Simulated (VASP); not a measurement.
Input of a VASP 6.6.1 run:

File INCAR:

```
SYSTEM = Ag
  ALGO = Normal
  EDIFF = 1E-6
  ENCUT = 500
  GGA = PE
  GGA_COMPAT = .FALSE.
  ISIF = 2
  ISMEAR = 0
  LASPH = .TRUE.
  LCHARG = .TRUE.
  LELF = .TRUE.
  LREAL = .FALSE.
  LVHAR = .TRUE.
  LWAVE = .FALSE.
  NBANDS = 12
  NELM = 120
  PREC = Accurate
  SIGMA = 0.1
```

Contents of KPOINTS:

```
k-points
0
G
  8 8 8
  0 0 0
```

Contents of POSCAR:

```
Ag
1.0
    0.0000000000      2.0675000000      2.0675000000
    2.0675000000      0.0000000000      2.0675000000
    2.0675000000      2.0675000000      0.0000000000
Ag
1
Direct
    0.0000000000      0.0000000000      0.0000000000
```

Potentials or basis: VASP PAW PBE potentials, release 64 (Ag).

Run with:

```console
$ cat potpaw_PBE.64/Ag/POTCAR > POTCAR
$ mpirun -np 1 vasp_std > vasp.out
```

(1) Predict the band gap on the k mesh.

(2) Estimate the pressure.

Results:

(1) zero (an odd number of electrons rules out a gap without spin polarisation).

(2) 1.3 GPa.

Run time: the PBE single point behind this took 3.3 s of wall time on one MPI rank of Intel Xeon 8481C. The host was shared with other jobs.
